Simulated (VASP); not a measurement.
# ZrS2 in VASP: a series of runs

The runs below take ZrS2 through single point, with PBE+D3(BJ).

All numbers are computed with VASP 6.6.1; they aren't measurements. Logs are shortened: lines on timing, memory, paths and dates and some standing lists are left out, and cuts for length are marked.

### 1 The cell of the first run

The cell holds a slab with vacuum, 3 atoms: a = 3.710 Å, b = 3.710 Å, c = 32.000 Å, α = 90.00°, β = 90.00°, γ = 120.00°.

### 2 Single point, PBE+D3(BJ)

INCAR

```
SYSTEM = ZrS2
PREC     = Accurate       ! precision mode
ENCUT    = 400            ! plane-wave cutoff, eV
EDIFF    = 1E-6           ! SCF threshold, eV
ISMEAR   = 0              ! smearing method
SIGMA    = 0.02           ! smearing width, eV
LREAL    = .False.        ! projectors in reciprocal space
LASPH    = .True.         ! aspherical terms in the spheres
NELM     = 120            ! most SCF steps
ALGO     = Normal         ! electronic algorithm
ISIF     = 2              ! what is computed and relaxed
LWAVE    = .False.        ! write WAVECAR
LCHARG   = .False.        ! write CHGCAR
LDIPOL   = .True.       
IDIPOL   = 3            
DIPOL    = 0.5 0.5 0.500
GGA      = PE             ! functional
IVDW     = 12             ! dispersion correction
NBANDS   = 19             ! bands
GGA_COMPAT= .False.      
NELMDL   = -8
```

KPOINTS

```
regular mesh
0
Gamma
  9 9 1
  0 0 0
```

POSCAR

```
ZrS2
1.0
    3.7100000000      0.0000000000      0.0000000000
   -1.8550000000      3.2129542480      0.0000000000
    0.0000000000      0.0000000000     32.0000000000
Zr S
1 2
Direct
    0.0000000000      0.0000000000      0.5000000000
    0.3333333333      0.6666666667      0.5455781250
    0.6666666667      0.3333333333      0.4544218750
```

Potentials or basis: VASP PAW PBE potentials, release 64 (Zr_sv, S).

Launch:

```
> cat potpaw_PBE.64/Zr_sv/POTCAR potpaw_PBE.64/S/POTCAR > POTCAR
> mpirun -np 1 vasp_std > vasp.out
```

OUTCAR:

```text
SYSTEM = ZrS2
   PREC = Accurate
   ENCUT = 400
   EDIFF = 1E-6
   ISMEAR = 0
   LREAL = .False.
   LASPH = .True.
   NELM = 120
   ISIF = 2
   GGA = PE
   IVDW = 12
   NELMDL = -8
 IVDW          = 12

 ion  position               nearest neighbor table
   1  0.000  0.000  0.500-   2 2.59   3 2.59   2 2.59   3 2.59   3 2.59   2 2.59
   2  0.333  0.667  0.546-   1 2.59   1 2.59   1 2.59
   3  0.667  0.333  0.454-   1 2.59   1 2.59   1 2.59

  LATTYP: Found a hexagonal cell.
 ALAT       =     3.7100000000
 C/A-ratio  =     8.6253369272

  Lattice vectors:

 A1 = (   3.7100000000,   0.0000000000,   0.0000000000)
 A2 = (  -1.8550000000,   3.2129542480,   0.0000000000)
 A3 = (   0.0000000000,   0.0000000000,  32.0000000000)

Analysis of symmetry for initial positions (statically):
=====================================================================
 Subroutine PRICEL returns:
 Original cell was already a primitive cell.

 Routine SETGRP: Setting up the symmetry group for a
 hexagonal supercell.

 Subroutine GETGRP returns: Found 12 space group operations
 (whereof 12 operations were pure point group operations)
 out of a pool of 24 trial point group operations.

The static configuration has the point symmetry D_3d.

Analysis of symmetry for dynamics (positions and initial velocities):
=====================================================================
 Subroutine PRICEL returns:
 Original cell was already a primitive cell.

 Routine SETGRP: Setting up the symmetry group for a
 hexagonal supercell.

 Subroutine GETGRP returns: Found 12 space group operations
 (whereof 12 operations were pure point group operations)
 out of a pool of 24 trial point group operations.

The dynamic configuration has the point symmetry D_3d.

 Subroutine INISYM returns: Found 12 space group operations
 (whereof 12 operations are pure point group operations),
 and found     1 'primitive' translations

----------------------------------------------------------------------------------------

                                     Primitive cell

  volume of cell :     381.4419

  direct lattice vectors                    reciprocal lattice vectors
     3.710000000  0.000000000  0.000000000     0.269541779  0.155620019  0.000000000
    -1.855000000  3.212954248  0.000000000     0.000000000  0.311240037  0.000000000
     0.000000000  0.000000000 32.000000000     0.000000000  0.000000000  0.031250000

[... 75 lines left out ...]
   NSW    =      0    number of steps for IOM
   IBRION =     -1    ionic relax: 0-MD 1-quasi-New 2-CG
   NFREE  =      0    steps in history (QN), initial steepest desc. (CG)
   ISIF   =      2    stress and relaxation
   ISYM   =      2    0-nonsym 1-usesym 2-fastsym
   POTIM  = 0.5000    time-step for ionic-motion
   TEBEG  =    0.0;   TEEND  =   0.0 temperature during run
   PSTRESS=    0.0 pullay stress
   NELECT =      24.0000    total number of electrons
   NUPDOWN=      -1.0000    fix difference up-down
   EMIN   =  10.00;   EMAX   =-10.00  energy-range for DOS
   EFERMI =   0.00;   METHOD = LEGACY
   ISMEAR =     0;   SIGMA  =   0.02  broadening in eV -4-tet -1-fermi 0-gaus
   EFERMI_NEDOS =   21; number of points for ismear=-14 and -15
   IALGO  =     38    algorithm
   IMIX   =      4    mixing-type and parameters
     AMIX     =   0.40;   BMIX     =  1.00
     AMIX_MAG =   1.60;   BMIX_MAG =  1.00
  volume/ion in A,a.u.               =     127.15       858.03
  Fermi-wavevector in a.u.,A,eV,Ry     =   0.651132  1.230461  5.768503  0.423973
  Thomas-Fermi vector in A             =   1.720634
   LORBIT       =      0    0 simple, 1 ext, 2 COOP (PROOUT), +10 PAW based schemes
   GGA     = PE    functional components
   LHFCALC =     F    Hartree Fock is set to
   AEXX    =    0.0000 exact exchange contribution
   IVDW    =    12    specifies the selected vdW correction
   LEPSILON=     F    determine dielectric tensor
   LRPA    =     F    only Hartree local field effects (RPA)
 non-spin polarized calculation
 Gauss-broadening in eV      SIGMA  =   0.02
  energy-cutoff  :      400.00
  volume of cell :      381.44
 maximum number of plane-waves:      6996
   NGX = 13   NGY = 13   NGZ =105

 number of electron      24.0000000 magnetization

 dipolmoment           0.000000      0.000000     -0.000000 electrons x Angstroem

 Free energy of the ion-electron system (eV)
  ---------------------------------------------------
  ext. energy  EPLUGINS =         0.00000000
  ---------------------------------------------------
  free energy    TOTEN  =       -21.42514915 eV

  energy without entropy =      -21.42514915  energy(sigma->0) =      -21.42514915

 E-fermi :  -4.4080     XC(G=0):  -2.0561

 val. band max:       -4.5260039668   @ k =   0.0000   0.0000   0.0000
 cond. band min:      -3.2998448993   @ k =   0.4444  -0.0000   0.0000
 fundamental gap:      1.2261590676
 Fermi energy:        -4.4080329515

 k-point     1 :       0.0000    0.0000    0.0000
  band No.  band energies     occupation
      1     -53.4810      2.00000
      2     -31.5188      2.00000
      3     -31.3792      2.00000
      4     -31.3792      2.00000
      5     -16.7722      2.00000
      6     -15.6837      2.00000
[... 241 lines left out ...]
      6     -15.6787      2.00000
[... 11 lines left out ...]
     18       4.0466      0.00000
     19       4.4906      0.00000

------------------------ aborting loop because EDIFF is reached ----------------------------------------

 vacuum level on the upper side and lower side of the slab       (xc-potential included)        -0.008        -0.008

 Edisp (eV)   -0.71031

 E8    (eV) :    -0.3224

  FORCE on cell =-STRESS in cart. coord.  units (eV):
  Direction    XX          YY          ZZ          XY          YZ          ZX
  --------------------------------------------------------------------------------------
  -------------------------------------------------------------------------------------
  Total      -1.64402    -1.64402    -0.90876     0.00000     0.00000    -0.00000
  in kB      -6.90539    -6.90539    -3.81710     0.00000     0.00000    -0.00000
  external pressure =       -5.88 kB  Pullay stress =        0.00 kB

 VOLUME and BASIS-vectors are now :
 -----------------------------------------------------------------------------
  energy-cutoff  :      400.00
  volume of cell :      381.44
      direct lattice vectors                 reciprocal lattice vectors
     3.710000000  0.000000000  0.000000000     0.269541779  0.155620019  0.000000000
    -1.855000000  3.212954248  0.000000000     0.000000000  0.311240037  0.000000000
     0.000000000  0.000000000 32.000000000     0.000000000  0.000000000  0.031250000

 POSITION                                       TOTAL-FORCE (eV/Angst)
 -----------------------------------------------------------------------------------
      0.00000      0.00000     16.00000         0.000000     -0.000000      0.000000
     -0.00000      2.14197     17.45850        -0.000000      0.000000     -0.296605
      1.85500      1.07098     14.54150         0.000000     -0.000000      0.296605
 -----------------------------------------------------------------------------------
    total drift:                               -0.000000      0.000000      0.000000

  FREE ENERGIE OF THE ION-ELECTRON SYSTEM (eV)
  ---------------------------------------------------
  free  energy   TOTEN  =       -22.1354633860 eV

  energy  without entropy=      -22.1354633860  energy(sigma->0) =      -22.13546339

 vacuum level on the upper side and lower side of the slab         1.955         1.955
```

OSZICAR:

```text
N       E                     dE             d eps       ncg     rms          rms(c)
DAV:   1     0.143893837682E+03    0.14389E+03   -0.88784E+03   592   0.732E+02
DAV:   2    -0.434641088423E+01   -0.14824E+03   -0.14484E+03   664   0.186E+02
DAV:   3    -0.230937224702E+02   -0.18747E+02   -0.18700E+02   749   0.601E+01
[... 18 lines left out ...]
DAV:  22    -0.214251397574E+02   -0.11966E-04   -0.29377E-07   488   0.156E-03    0.846E-04
DAV:  23    -0.214251460728E+02   -0.63154E-05   -0.18517E-07   451   0.117E-03    0.509E-04
DAV:  24    -0.214251474866E+02   -0.14138E-05   -0.20735E-08   440   0.476E-04    0.379E-04
DAV:  25    -0.214251488296E+02   -0.13431E-05   -0.33178E-08   414   0.502E-04    0.227E-04
DAV:  26    -0.214251491519E+02   -0.32225E-06   -0.37753E-09   394   0.224E-04
   1 F= -.22135463E+02 E0= -.22135463E+02  d E =-.216072E-18
```

stdout:

```text
POSCAR found type information on POSCAR ZrS
 POSCAR found :  2 types and       3 ions
 scaLAPACK will be used
 LDA part: xc-table for (Slater+PW92), standard interpolation
 POSCAR, INCAR and KPOINTS ok, starting setup
 FFT: planning ... GRIDC
 FFT: planning ... GRID_SOFT
 FFT: planning ... GRID
 WAVECAR not read
 entering main loop
```

It took 1.8 min on 1 thread of Intel Xeon Platinum 8488C (Sapphire Rapids), shared host; peak memory 0.36 GiB.

Results:

- Free energy: -22.1355 eV
- Largest force: 0.297 eV/Å
- Band gap on the k mesh: 1.23 eV (least direct gap 1.69 eV)
- Dispersion energy per atom: -0.237 eV

Forces on the atoms (eV/Å):
```
Zr   0.000  0.000  0.000
S    0.000  0.000 -0.297
S    0.000  0.000  0.297
```

### 3 Single point, PBE+D3(BJ)

INCAR

```
SYSTEM = ZrS2
PREC = Accurate ; ENCUT = 400
EDIFF = 1E-6 ; ISMEAR = 0
SIGMA = 0.02 ; LREAL = .FALSE.
LASPH = .TRUE. ; NELM = 120
ALGO = Normal ; ISIF = 2
LWAVE = .FALSE. ; LCHARG = .FALSE.
LDIPOL = .TRUE. ; IDIPOL = 3
DIPOL = 0.5 0.5 0.500 ; GGA = PE
IVDW = 12 ; NBANDS = 19
GGA_COMPAT = .FALSE. ; NELMDL = -8
```

KPOINTS

```
regular mesh
0
G
  9 9 1
  0 0 0
```

POSCAR

```
ZrS2
1.0
    3.7100000000      0.0000000000      0.0000000000
   -1.8550000000      3.2129542480      0.0000000000
    0.0000000000      0.0000000000     32.0000000000
Zr S
1 2
Direct
    0.0000000000      0.0000000000      0.5000000000
    0.3333333333      0.6666666667      0.5475625000
    0.6666666667      0.3333333333      0.4524375000
```

Potentials or basis: VASP PAW PBE potentials, release 64 (Zr_sv, S).

Launch:

```
> cat potpaw_PBE.64/Zr_sv/POTCAR potpaw_PBE.64/S/POTCAR > POTCAR
> mpirun -np 1 vasp_std > vasp.out
```

Wall time 1.8 min (1 thread of Intel Xeon Platinum 8488C (Sapphire Rapids), shared host); peak memory 0.36 GiB.

The run converged. Its results:

| Item | Value |
| --- | --- |
| Free energy | -22.0563 eV |
| Largest force | 0.942 eV/Å |
| Band gap on the k mesh | 1.04 eV (least direct gap 1.65 eV) |
| Dispersion energy per atom | -0.234 eV |

Forces in eV/Å, atoms in the order of the input:
```
Zr   0.000  0.000  0.000
S    0.000  0.000 -0.942
S    0.000  0.000  0.942
```

Levels at points of the mesh, in eV from the valence-band top:
```csv
k point,band 8,band 9,band 10,band 11,band 12,band 13,band 14,band 15,band 16,band 17
"(0.00, 0.00, 0.00)",-2.33,-2.33,-0.85,0.00,0.00,1.65,1.65,2.33,4.79,4.79
```

### 4 Single point, PBE+D3(BJ)

This run uses another cell than the first one.

INCAR

```
SYSTEM = ZrS2
PREC     = Accurate       ! precision mode
ENCUT    = 400            ! plane-wave cutoff, eV
EDIFF    = 1E-6           ! SCF threshold, eV
ISMEAR   = 0              ! smearing method
SIGMA    = 0.02           ! smearing width, eV
LREAL    = .False.        ! projectors in reciprocal space
LASPH    = .True.         ! aspherical terms in the spheres
NELM     = 120            ! most SCF steps
ALGO     = Normal         ! electronic algorithm
ISIF     = 2              ! what is computed and relaxed
LWAVE    = .False.        ! write WAVECAR
LCHARG   = .False.        ! write CHGCAR
LDIPOL   = .True.       
IDIPOL   = 3            
DIPOL    = 0.5 0.5 0.500
GGA      = PE             ! functional
IVDW     = 12             ! dispersion correction
NBANDS   = 19             ! bands
GGA_COMPAT= .False.      
NELMDL   = -8
```

KPOINTS

```
Automatic mesh
0
Gamma
  9 9 1
  0 0 0
```

POSCAR

```
ZrS2
1.0
    3.7710000000      0.0000000000      0.0000000000
   -1.8855000000      3.2657817977      0.0000000000
    0.0000000000      0.0000000000     32.0000000000
Zr S
1 2
Direct
    0.0000000000      0.0000000000      0.5000000000
    0.3333333333      0.6666666667      0.5426250000
    0.6666666667      0.3333333333      0.4573750000
```

Launch:

```
> cat potpaw_PBE.64/Zr_sv/POTCAR potpaw_PBE.64/S/POTCAR > POTCAR
> mpirun -np 1 vasp_std > vasp.out
```

Wall time 2.8 min (1 thread of Intel Xeon Platinum 8488C (Sapphire Rapids), shared host); peak memory 0.42 GiB.

The run converged. Its results:

| Quantity | Value |
| --- | --- |
| Free energy | -22.0775 eV |
| Largest force | 0.382 eV/Å |
| Band gap on the k mesh | 1.58 eV (least direct gap 1.72 eV) |
| Dispersion energy per atom | -0.233 eV |

Forces in eV/Å, atoms in the order of the input:
```
Zr   0.000  0.000  0.000
S    0.000  0.000  0.382
S    0.000  0.000 -0.382
```

Levels at points of the mesh, in eV from the valence-band top:
```tsv
k point	band 8	band 9	band 10	band 11	band 12	band 13	band 14	band 15	band 16	band 17
(0.00, 0.00, 0.00)	-2.76	-2.76	-0.51	0.00	0.00	1.72	1.72	2.96	5.56	5.56
```

### 5 Summary

```csv
cell,gap on the mesh (eV),largest force (eV/Å)
"a = 3.710, b = 3.710, c = 32.000 Å, angles 90.0, 90.0, 120.0°, 3 atoms, atomic positions A",1.23,0.30
"a = 3.710, b = 3.710, c = 32.000 Å, angles 90.0, 90.0, 120.0°, 3 atoms, atomic positions B",1.04,0.94
"a = 3.771, b = 3.771, c = 32.000 Å, angles 90.0, 90.0, 120.0°, 3 atoms, atomic positions C",1.58,0.38
```

Alike in all rows: task single point; level PBE+D3(BJ); potentials or basis VASP PAW PBE potentials, release 64 (Zr_sv, S); no spin polarisation; k mesh 9 × 9 × 1; cutoff (eV) 400; smearing gaussian 0.02 eV.

Absolute energies hang on the potentials; compare differences alone.
